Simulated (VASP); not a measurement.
# Mn (P6_3/mmc) in VASP: notebook

Runs on Mn. Level: PBEsol. Tasks: single point.

Program: VASP 6.6.1. These are calculated values, not measurements. Logs are shortened: lines on timing, memory, paths and dates and some standing lists are left out, and cuts for length are marked.

## 1. The cell of the first run

The structure is hexagonal, space group P6_3/mmc (No. 194). Conventional cell: a = 2.484 Å, b = 2.484 Å, c = 4.026 Å, α = 90.00°, β = 90.00°, γ = 120.00°. Within 3.3 Å of Mn (site symmetry -6m2) lie 12 Mn at 2.47 to 2.48 Å.

This isn't the form of Mn at room conditions, which is a 58-atom cubic cell.

## 2. Single point, PBEsol, collinear spin, ferromagnetic start

INCAR reads:

```
ALGO = Normal
EDIFF = 1E-6
ENCUT = 520
GGA = PS
ISIF = 2
ISMEAR = 0
ISPIN = 2
LASPH = T
LCHARG = F
LMAXMIX = 4
LORBIT = 11
LREAL = F
LWAVE = F
MAGMOM = 4 4
NBANDS = 24
NELM = 150
PREC = Accurate
SIGMA = 0.1
```

KPOINTS reads:

```
k-points
0
Gamma
  13 13 7
```

POSCAR reads:

```
Mn
1.0
    2.4836460000      0.0000000000      0.0000000000
   -1.2418230000      2.1509000000      0.0000000000
    0.0000000000      0.0000000000      4.0261950000
Mn
2
Direct
    0.6666666667      0.3333333333      0.7500000000
    0.3333333333      0.6666666667      0.2500000000
```

Potentials or basis: VASP PAW PBE potentials, release 64 (Mn_pv).

The run is started by

```bash
cat potpaw_PBE.64/Mn_pv/POTCAR > POTCAR
mpirun -np 1 vasp_std > vasp.out
```

OUTCAR:

```text
EDIFF = 1E-6
   ENCUT = 520
   GGA = PS
   ISIF = 2
   ISMEAR = 0
   ISPIN = 2
   LASPH = T
   LORBIT = 11
   LREAL = F
   NELM = 150
   PREC = Accurate

 ion  position               nearest neighbor table
   1  0.667  0.333  0.750-   2 2.47   2 2.47   2 2.47   2 2.47   2 2.47   2 2.47
   2  0.333  0.667  0.250-   1 2.47   1 2.47   1 2.47   1 2.47   1 2.47   1 2.47

  LATTYP: Found a hexagonal cell.
 ALAT       =     2.4836460000
 C/A-ratio  =     1.6210824731

  Lattice vectors:

 A1 = (   2.4836460000,   0.0000000000,   0.0000000000)
 A2 = (  -1.2418230000,   2.1509000000,   0.0000000000)
 A3 = (   0.0000000000,   0.0000000000,   4.0261950000)

Analysis of symmetry for initial positions (statically):
=====================================================================
 Subroutine PRICEL returns:
 Original cell was already a primitive cell.

 Routine SETGRP: Setting up the symmetry group for a
 hexagonal supercell.

 Subroutine GETGRP returns: Found 24 space group operations
 (whereof 12 operations were pure point group operations)
 out of a pool of 24 trial point group operations.

The static configuration has the point symmetry D_3d.
 The point group associated with its full space group is D_6h.

Analysis of symmetry for dynamics (positions and initial velocities):
=====================================================================
 Subroutine PRICEL returns:
 Original cell was already a primitive cell.

 Routine SETGRP: Setting up the symmetry group for a
 hexagonal supercell.

 Subroutine GETGRP returns: Found 24 space group operations
 (whereof 12 operations were pure point group operations)
 out of a pool of 24 trial point group operations.

The dynamic configuration has the point symmetry D_3d.
 The point group associated with its full space group is D_6h.

Analysis of structural, dynamic, and magnetic symmetry:
=====================================================================
 Subroutine PRICEL returns:
 Original cell was already a primitive cell.

 Routine SETGRP: Setting up the symmetry group for a
 hexagonal supercell.

 Subroutine GETGRP returns: Found 24 space group operations
 (whereof 12 operations were pure point group operations)
 out of a pool of 24 trial point group operations.

The overall configuration has the point symmetry D_3d.
 The point group associated with its full space group is D_6h.

 Subroutine INISYM returns: Found 24 space group operations
 (whereof 12 operations are pure point group operations),
 and found     1 'primitive' translations

----------------------------------------------------------------------------------------

                                     Primitive cell

  volume of cell :      21.5082

  direct lattice vectors                    reciprocal lattice vectors
     2.483646000  0.000000000  0.000000000     0.402633870  0.232460830  0.000000000
    -1.241823000  2.150900000  0.000000000     0.000000000  0.464921661  0.000000000
     0.000000000  0.000000000  4.026195000     0.000000000  0.000000000  0.248373464

  length of vectors
     2.483646000  2.483645541  4.026195000     0.464921575  0.464921661  0.248373464

  position of ions in fractional coordinates (direct lattice)
     0.666666667  0.333333333  0.750000000
     0.333333333  0.666666667  0.250000000

  ion indices of the primitive-cell ions
   primitive index   ion index
                 1           1
                 2           2

----------------------------------------------------------------------------------------

 KPOINTS: k-points

Automatic generation of k-mesh.
 Grid dimensions read from file:
 generate k-points for:   13   13    7

 Generating k-lattice:

  Cartesian coordinates                     Fractional coordinates (reciprocal lattice)
     0.030971836  0.017881602  0.000000000     0.076923077  0.000000000  0.000000000
     0.000000000  0.035763205  0.000000000     0.000000000  0.076923077  0.000000000
     0.000000000  0.000000000  0.035481923     0.000000000  0.000000000  0.142857143

  Length of vectors
     0.035763198  0.035763205  0.035481923

  Shift w.r.t. Gamma in fractional coordinates (k-lattice)
     0.000000000  0.000000000  0.000000000

 Subroutine IBZKPT returns following result:
 ===========================================

 Found     84 irreducible k-points:

 Following reciprocal coordinates:
            Coordinates               Weight
  0.000000  0.000000  0.000000      1.000000
  0.076923 -0.000000  0.000000      6.000000
  0.153846 -0.000000  0.000000      6.000000
  0.230769 -0.000000  0.000000      6.000000
  0.307692 -0.000000  0.000000      6.000000
  0.384615 -0.000000  0.000000      6.000000
[... 16 lines left out ...]
  0.076923 -0.000000  0.142857     12.000000
  0.153846 -0.000000  0.142857     12.000000
 [... further k-points ...]
   k-points           NKPTS =     84   k-points in BZ     NKDIM =     84   number of bands    NBANDS=     24
   number of dos      NEDOS =    301   number of ions     NIONS =      2
   total plane-waves  NPLWV =   9720
   dimension x,y,z NGX =    18 NGY =   18 NGZ =   30
   dimension x,y,z NGXF=    36 NGYF=   36 NGZF=   60
   ions per type =               2
   NGX,Y,Z   is equivalent  to a cutoff of  12.05, 12.05, 12.39 a.u.
   NGXF,Y,Z  is equivalent  to a cutoff of  24.10, 24.10, 24.77 a.u.
 SYSTEM =  unknown system
   PREC   = accura    normal or accurate (medium, high low for compatibility)
   ISTART =      0    job   : 0-new  1-cont  2-samecut
   ICHARG =      2    charge: 1-file 2-atom 10-const
   ISPIN  =      2    spin polarized calculation?
   LNONCOLLINEAR =      F non collinear calculations
   LSORBIT =      F    spin-orbit coupling
   LASPH  =      T    aspherical Exc in radial PAW
   ENCUT  =  520.0 eV  38.22 Ry    6.18 a.u.   4.62  4.62  7.49*2*pi/ulx,y,z
   NELM   =    150;   NELMIN=  2; NELMDL= -5     # of ELM steps
   EDIFF  = 0.1E-05   stopping-criterion for ELM
   LREAL  =      F    real-space projection
   EDIFFG = 0.1E-04   stopping-criterion for IOM
   NSW    =      0    number of steps for IOM
   IBRION =     -1    ionic relax: 0-MD 1-quasi-New 2-CG
   NFREE  =      0    steps in history (QN), initial steepest desc. (CG)
   ISIF   =      2    stress and relaxation
   ISYM   =      2    0-nonsym 1-usesym 2-fastsym
   POTIM  = 0.5000    time-step for ionic-motion
   TEBEG  =    0.0;   TEEND  =   0.0 temperature during run
   PSTRESS=    0.0 pullay stress
   NELECT =      26.0000    total number of electrons
   NUPDOWN=      -1.0000    fix difference up-down
   EMIN   =  10.00;   EMAX   =-10.00  energy-range for DOS
   EFERMI =   0.00;   METHOD = LEGACY
   ISMEAR =     0;   SIGMA  =   0.10  broadening in eV -4-tet -1-fermi 0-gaus
   EFERMI_NEDOS =   21; number of points for ismear=-14 and -15
   IALGO  =     38    algorithm
   IMIX   =      4    mixing-type and parameters
     AMIX     =   0.40;   BMIX     =  1.00
     AMIX_MAG =   1.60;   BMIX_MAG =  1.00
  volume/ion in A,a.u.               =      10.75        72.57
  Fermi-wavevector in a.u.,A,eV,Ry     =   1.743938  3.295565 41.379667  3.041320
  Thomas-Fermi vector in A             =   2.815914
   LORBIT       =     11    0 simple, 1 ext, 2 COOP (PROOUT), +10 PAW based schemes
   GGA     = PS    functional components
   LHFCALC =     F    Hartree Fock is set to
   AEXX    =    0.0000 exact exchange contribution
   IVDW    =     0    specifies the selected vdW correction
   LEPSILON=     F    determine dielectric tensor
   LRPA    =     F    only Hartree local field effects (RPA)
 spin polarized calculation
 Gauss-broadening in eV      SIGMA  =   0.10
  energy-cutoff  :      520.00
  volume of cell :       21.51
 maximum number of plane-waves:       590
   NGX =  9   NGY =  9   NGZ = 15

 number of electron      26.0000029 magnetization      -0.0017537

 number of electron      26.0000029 magnetization       0.0015416

 Free energy of the ion-electron system (eV)
  ---------------------------------------------------
  ext. energy  EPLUGINS =         0.00000000
  ---------------------------------------------------
  free energy    TOTEN  =       -19.39252370 eV

  energy without entropy =      -19.37980806  energy(sigma->0) =      -19.38616588

 E-fermi :  10.1736     XC(G=0): -14.1833

 val. band max:       10.1730431280   @ k =   0.1538   0.0769   0.0000
 cond. band min:      10.1737124386   @ k =   0.1538   0.0769   0.0000
 fundamental gap:      0.0006693105
 Fermi energy:        10.1736245153

 spin component 1

 k-point     1 :       0.0000    0.0000    0.0000
  band No.  band energies     occupation
      1     -37.9350      1.00000
      2     -37.2653      1.00000
      3     -37.2653      1.00000
      4     -37.1608      1.00000
      5     -37.1608      1.00000
      6     -37.1561      1.00000
[... 16 lines left out ...]
     23      36.5335      0.00000
     24      36.5335      0.00000
[... 598 lines left out ...]
      2     -37.3806      1.00000
      3     -37.3127      1.00000
      4     -37.2980      1.00000
      5     -37.1932      1.00000
      6     -37.1861      1.00000
[... 16 lines left out ...]
     23      33.6272      0.00000
     24      34.0279      0.00000

 [... further k-points ...]

 spin component 2

 k-point     1 :       0.0000    0.0000    0.0000
  band No.  band energies     occupation
      1     -37.9343      1.00000
      2     -37.2646      1.00000
      3     -37.2646      1.00000
      4     -37.1601      1.00000
      5     -37.1601      1.00000
      6     -37.1554      1.00000
[... 16 lines left out ...]
     23      36.5339      0.00000
     24      36.5339      0.00000
[... 598 lines left out ...]
      2     -37.3798      1.00000
      3     -37.3120      1.00000
      4     -37.2973      1.00000
      5     -37.1925      1.00000
      6     -37.1853      1.00000
[... 16 lines left out ...]
     23      33.6274      0.00000
     24      34.0280      0.00000

 [... further k-points ...]
[... 5 lines left out ...]
  --------------------------------------------------------------------------------------
  -------------------------------------------------------------------------------------
  Total       -1.5514001     -1.5513993     -1.6632841     -0.0000000      0.0000000      0.0000000
  in kB     -115.5658918   -115.5658348   -123.9002851     -0.0000000      0.0000000      0.0000000
  external PRESSURE =    -118.3440039 kB  Pullay stress =       0.0000000 kB

 VOLUME and BASIS-vectors are now :
 -----------------------------------------------------------------------------
  energy-cutoff  :      520.00
  volume of cell :       21.51
      direct lattice vectors                 reciprocal lattice vectors
     2.483646000  0.000000000  0.000000000     0.402633870  0.232460830  0.000000000
    -1.241823000  2.150900000  0.000000000     0.000000000  0.464921661  0.000000000
     0.000000000  0.000000000  4.026195000     0.000000000  0.000000000  0.248373464

 POSITION                                       TOTAL-FORCE (eV/Angst)
 -----------------------------------------------------------------------------------
      1.24182      0.71697      3.01965         0.000000     -0.000000      0.000000
     -0.00000      1.43393      1.00655        -0.000000      0.000000      0.000000
 -----------------------------------------------------------------------------------
    total drift:                               -0.000000      0.000000     -0.000000

  FREE ENERGIE OF THE ION-ELECTRON SYSTEM (eV)
  ---------------------------------------------------
  free  energy   TOTEN  =       -19.3925236970 eV

  energy  without entropy=      -19.3798080600  energy(sigma->0) =      -19.38616588

 total charge

# of ion       s       p       d       tot
------------------------------------------
    1        0.429   6.404   5.157  11.989
    2        0.429   6.404   5.157  11.989
--------------------------------------------------
tot          0.858  12.807  10.314  23.979

 magnetization (x)

# of ion       s       p       d       tot
------------------------------------------
    1       -0.000   0.000   0.000   0.000
    2       -0.000   0.000   0.000   0.000
--------------------------------------------------
tot         -0.000   0.000   0.001   0.001
```

Run time: 39 s. Hardware: 1 thread of AMD EPYC 9R45 (Zen 5), shared host; peak memory 0.14 GiB.

Results:

| Quantity | Value |
| --- | --- |
| Free energy | -19.3925 eV |
| Pressure | -11.8 GPa |
| Band gap on the k mesh | zero (filled and empty bands overlap) |
| Net moment | 0.00 μB per cell |
| Valence electrons inside the program's atomic spheres | Mn 11.99 |

Caveat: the cell stands under tension; the moments typed at the start vanished in this run; the PAW data sets were made with another functional, which shifts forces and pressure a little.

(Part 1 of 2 ends here.)
